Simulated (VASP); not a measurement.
# BN (I-4m2) in VASP: further runs, part 2 of 2

VASP 6.6.1. Earlier steps stand in the parts before.

## 4. Single point, r2SCAN (strain +0.015 along x and y, +0.000 along z)

Contents of POSCAR:

```
BN
1.0
    0.0000000000      1.8401960150      1.8130010000
    1.8401960150      0.0000000000      1.8130010000
    1.8401960150      1.8401960150      0.0000000000
B N
1 1
Direct
    0.0000000000      0.0000000000      0.0000000000
    0.7500000000      0.7500000000      0.7500000000
```

Contents of INCAR.step1:

```
SYSTEM = BN
PREC = Accurate
ENCUT = 1460
ISMEAR = 0
SIGMA = 0.05
LREAL = .FALSE.
LASPH = .TRUE.
NELM = 120
NBANDS = 11
GGA = PE
ALGO = Normal
EDIFF = 1E-5
LWAVE = .TRUE.
LCHARG = .FALSE.
GGA_COMPAT = .FALSE.
```

Contents of INCAR.step2:

```
SYSTEM = BN
PREC = Accurate
ENCUT = 1460
EDIFF = 1E-6
ISMEAR = 0
SIGMA = 0.05
LREAL = .FALSE.
LASPH = .TRUE.
NELM = 120
ALGO = Normal
ISIF = 2
LWAVE = .FALSE.
LCHARG = .FALSE.
METAGGA = R2SCAN
LMIXTAU = .TRUE.
NBANDS = 11
ISTART = 1
GGA_COMPAT = .FALSE.
```

Contents of KPOINTS:

```
Automatic mesh
0
G
  12 12 12
  0 0 0
```

On the command line:

```
> cat potpaw_PBE.64/B_h/POTCAR potpaw_PBE.64/N_h/POTCAR > POTCAR
> cp INCAR.step1 INCAR
> mpirun -np 1 vasp_std > vasp.out
> cp INCAR.step2 INCAR
> mpirun -np 1 vasp_std > vasp.out
```

Run time: 2.7 min. Hardware: 1 thread of Intel Xeon 6975P-C (Granite Rapids), shared host; peak memory 0.24 GiB.

The run converged. Its results:

* Free energy: -19.1737 eV
* Pressure: -16.1 GPa
* Band gap on the k mesh: 4.68 eV (least direct gap 9.19 eV)

Stress tensor (GPa, compression positive):
```
-19.08   0.00   0.00
  0.00 -19.08   0.00
  0.00   0.00 -10.01
```

Levels at points of the mesh, in eV from the valence-band top:
```tsv
k point	band 1	band 2	band 3	band 4	band 5	band 6	band 7	band 8
(0.00, 0.00, 0.00)	-20.94	-0.14	-0.14	0.00	9.19	9.30	9.30	10.30
(0.50, 0.00, 0.00)	-16.83	-10.81	-2.14	-1.92	10.10	11.09	11.31	15.89
(0.50, 0.50, 0.00)	-15.35	-9.01	-5.12	-5.12	4.68	9.25	18.59	18.59
(0.50, 0.00, 0.50)	-15.52	-9.23	-4.92	-4.92	4.93	9.61	18.44	18.66
```

Caveat: the cell differs from its parent crystal (strain +0.015 along x and y, +0.000 along z); the stress differs along the axes, from -19 to -10 GPa; the PAW data sets were made with another functional, which shifts forces and pressure a little. A k mesh can miss the band edges.

## 5. Single point, r2SCAN (strain +0.015 along x and y, -0.015 along z)

Contents of POSCAR:

```
BN
1.0
    0.0000000000      1.8401960150      1.7858059850
    1.8401960150      0.0000000000      1.7858059850
    1.8401960150      1.8401960150      0.0000000000
B N
1 1
Direct
    0.0000000000      0.0000000000      0.0000000000
    0.7500000000      0.7500000000      0.7500000000
```

Contents of INCAR.step1:

```
SYSTEM = BN
ALGO = Normal
EDIFF = 1E-5
ENCUT = 1460
GGA = PE
GGA_COMPAT = .FALSE.
ISMEAR = 0
LASPH = .TRUE.
LCHARG = .FALSE.
LREAL = .FALSE.
LWAVE = .TRUE.
NBANDS = 11
NELM = 120
PREC = Accurate
SIGMA = 0.05
```

Contents of INCAR.step2:

```
SYSTEM = BN
ALGO = Normal
EDIFF = 1E-6
ENCUT = 1460
GGA_COMPAT = .FALSE.
ISIF = 2
ISMEAR = 0
ISTART = 1
LASPH = .TRUE.
LCHARG = .TRUE.
LELF = .TRUE.
LMIXTAU = .TRUE.
LREAL = .FALSE.
LVHAR = .TRUE.
LWAVE = .FALSE.
METAGGA = R2SCAN
NBANDS = 11
NELM = 120
PREC = Accurate
SIGMA = 0.05
```

Contents of KPOINTS:

```
k-points
0
G
  12 12 12
  0 0 0
```

On the command line:

```
> cat potpaw_PBE.64/B_h/POTCAR potpaw_PBE.64/N_h/POTCAR > POTCAR
> cp INCAR.step1 INCAR
> mpirun -np 1 vasp_std > vasp.out
> cp INCAR.step2 INCAR
> mpirun -np 1 vasp_std > vasp.out
```

Wall time 2.6 min (1 thread of AMD EPYC 9R45 (Zen 5), shared host); peak memory 0.22 GiB.

Results (log left out):

```yaml
Free_energy: -19.1785 eV
Pressure: -10.9 GPa
Band_gap_on_the_k_mesh: 4.44 eV (least direct gap 9.11 eV)
```

Stress tensor (GPa, compression positive):
```
-16.95   0.00   0.00
  0.00 -16.95   0.00
  0.00   0.00   1.20
```

Levels at points of the mesh, in eV from the valence-band top:
```tsv
k point	band 2	band 3	band 4	band 5	band 6	band 7
(0.00, 0.00, 0.00)	-0.28	-0.28	0.00	9.11	9.32	9.32
(0.50, 0.00, 0.00)	-11.04	-2.38	-1.92	10.05	10.99	11.56
(0.50, 0.50, 0.00)	-9.05	-5.43	-5.43	4.44	9.00	18.76
(0.50, 0.00, 0.50)	-9.49	-5.02	-5.00	4.95	9.73	18.43
```

Caveat: the cell differs from its parent crystal (strain +0.015 along x and y, -0.015 along z); the stress differs along the axes, from -17 to 1 GPa; the PAW data sets were made with another functional, which shifts forces and pressure a little. A k mesh can miss the band edges.

## 6. Single point, r2SCAN (strain -0.015 along x and y, +0.015 along z)

Contents of POSCAR:

```
BN
1.0
    0.0000000000      1.7858059850      1.8401960150
    1.7858059850      0.0000000000      1.8401960150
    1.7858059850      1.7858059850      0.0000000000
B N
1 1
Direct
    0.0000000000      0.0000000000      0.0000000000
    0.7500000000      0.7500000000      0.7500000000
```

Contents of INCAR.step1:

```
ALGO = Normal ; EDIFF = 1E-5
ENCUT = 1460 ; GGA = PE
GGA_COMPAT = F ; ISMEAR = 0
LASPH = T ; LCHARG = F
LREAL = F ; LWAVE = T
NBANDS = 11 ; NELM = 120
PREC = Accurate ; SIGMA = 0.05
```

Contents of INCAR.step2:

```
ALGO = Normal ; EDIFF = 1E-6
ENCUT = 1460 ; GGA_COMPAT = F
ISIF = 2 ; ISMEAR = 0
ISTART = 1 ; LASPH = T
LCHARG = F ; LMIXTAU = T
LREAL = F ; LWAVE = F
METAGGA = R2SCAN ; NBANDS = 11
NELM = 120 ; PREC = Accurate
SIGMA = 0.05
```

Contents of KPOINTS:

```
k-points
0
Gamma
  12 12 12
```

Potentials or basis: VASP PAW PBE potentials, release 64 (B_h, N_h).

On the command line:

```
> cat potpaw_PBE.64/B_h/POTCAR potpaw_PBE.64/N_h/POTCAR > POTCAR
> cp INCAR.step1 INCAR
> mpirun -np 1 vasp_std > vasp.out
> cp INCAR.step2 INCAR
> mpirun -np 1 vasp_std > vasp.out
```

It took 2.5 min on 1 thread of Intel Xeon Platinum 8259CL at 2.50GHz (Skylake/Cascade Lake), shared host; peak memory 0.24 GiB.

The run converged. Its results:

| Property | Result |
| --- | --- |
| Free energy | -19.1893 eV |
| Pressure | 0.3 GPa |
| Band gap on the k mesh | 4.72 eV (least direct gap 9.41 eV) |

Stress tensor (GPa, compression positive):
```
  7.05   0.00   0.00
  0.00   7.05   0.00
  0.00   0.00 -13.32
```

Levels at points of the mesh, in eV from the valence-band top:
```csv
k point,band 1,band 2,band 3,band 4,band 5,band 6,band 7,band 8
"(0.00, 0.00, 0.00)",-21.46,-0.32,0.00,0.00,9.41,9.41,9.63,11.06
"(0.50, 0.00, 0.00)",-17.13,-11.23,-2.37,-1.88,10.39,11.60,11.61,16.38
"(0.50, 0.50, 0.00)",-15.94,-9.75,-4.94,-4.94,5.26,10.24,19.22,19.22
"(0.50, 0.00, 0.50)",-15.59,-9.31,-5.37,-5.35,4.72,9.51,19.02,19.50
```

Caveat: the cell differs from its parent crystal (strain -0.015 along x and y, +0.015 along z); the stress differs along the axes, from -13 to 7 GPa; the PAW data sets were made with another functional, which shifts forces and pressure a little.

## 7. Single point, r2SCAN (strain -0.015 along x and y, +0.030 along z)

Contents of POSCAR:

```
BN
1.0
    0.0000000000      1.7858059850      1.8673910300
    1.7858059850      0.0000000000      1.8673910300
    1.7858059850      1.7858059850      0.0000000000
B N
1 1
Direct
    0.0000000000      0.0000000000      0.0000000000
    0.7500000000      0.7500000000      0.7500000000
```

Contents of INCAR.step1:

```
PREC = Accurate
ENCUT = 1460
ISMEAR = 0
SIGMA = 0.05
LREAL = False
LASPH = True
NELM = 120
NBANDS = 11
GGA = PE
ALGO = Normal
EDIFF = 1E-5
LWAVE = True
LCHARG = False
GGA_COMPAT = False
```

Contents of INCAR.step2:

```
PREC = Accurate
ENCUT = 1460
EDIFF = 1E-6
ISMEAR = 0
SIGMA = 0.05
LREAL = False
LASPH = True
NELM = 120
ALGO = Normal
ISIF = 2
LWAVE = False
LCHARG = True
METAGGA = R2SCAN
LMIXTAU = True
LELF = True
LVHAR = True
NBANDS = 11
ISTART = 1
GGA_COMPAT = False
```

Contents of KPOINTS:

```
Automatic mesh
0
Gamma
  12 12 12
```

On the command line:

```
> cat potpaw_PBE.64/B_h/POTCAR potpaw_PBE.64/N_h/POTCAR > POTCAR
> cp INCAR.step1 INCAR
> mpirun -np 1 vasp_std > vasp.out
> cp INCAR.step2 INCAR
> mpirun -np 1 vasp_std > vasp.out
```

Run time: 4.1 min. Hardware: 1 thread of Intel Xeon Platinum 8259CL at 2.50GHz (Skylake/Cascade Lake), shared host; peak memory 0.24 GiB.

It converged, with:

```yaml
Free_energy: -19.1684 eV
Pressure: -5.3 GPa
Band_gap_on_the_k_mesh: 4.57 eV (least direct gap 9.26 eV)
```

Stress tensor (GPa, compression positive):
```
  4.81   0.00   0.00
  0.00   4.81   0.00
  0.00   0.00 -25.66
```

Levels at points of the mesh, in eV from the valence-band top:
```csv
k point,band 2,band 3,band 4,band 5,band 6,band 7
"(0.00, 0.00, 0.00)",-0.48,0.00,0.00,9.26,9.26,9.58
"(0.50, 0.00, 0.00)",-11.15,-2.52,-1.79,9.90,11.54,11.63
"(0.50, 0.50, 0.00)",-9.85,-4.78,-4.78,5.37,10.33,18.89
"(0.50, 0.00, 0.50)",-9.19,-5.41,-5.39,4.57,9.26,18.58
```

Caveat: the cell differs from its parent crystal (strain -0.015 along x and y, +0.030 along z); the stress differs along the axes, from -26 to 5 GPa; the PAW data sets were made with another functional, which shifts forces and pressure a little.

## 8. Summary

```csv
cell,gap on the mesh (eV),pressure (GPa)
"a = 2.545, b = 2.545, c = 2.602 Å, angles 59.3, 59.3, 61.5°, 2 atoms",4.19,-5.4
"a = 2.603, b = 2.603, c = 2.564 Å, angles 60.5, 60.5, 59.0°, 2 atoms",4.68,-16.0
"a = 2.583, b = 2.583, c = 2.602 Å, angles 59.8, 59.8, 60.5°, 2 atoms",4.68,-16.1
"a = 2.564, b = 2.564, c = 2.602 Å, angles 59.5, 59.5, 61.0°, 2 atoms",4.44,-10.9
"a = 2.564, b = 2.564, c = 2.526 Å, angles 60.5, 60.5, 59.0°, 2 atoms",4.72,0.3
"a = 2.584, b = 2.584, c = 2.526 Å, angles 60.7, 60.7, 58.5°, 2 atoms",4.57,-5.3
```

Alike in all rows: task single point; level r2SCAN; potentials or basis VASP PAW PBE potentials, release 64 (B_h, N_h); no spin polarisation; k mesh 12 × 12 × 12; cutoff (eV) 1460; smearing gaussian 0.05 eV.

Caveats: the PAW data sets were made with another functional, which shifts forces and pressure a little; the stress differs along the axes, from -14 to 13 GPa (at least some runs); the stress differs along the axes, from -29 to -10 GPa (at least some runs); the stress differs along the axes, from -19 to -10 GPa (at least some runs); the stress differs along the axes, from -17 to 1 GPa (at least some runs); the stress differs along the axes, from -13 to 7 GPa (at least some runs); the stress differs along the axes, from -26 to 5 GPa (at least some runs).

Total energies depend on the potentials used, so only differences within one code and one set of settings carry meaning.
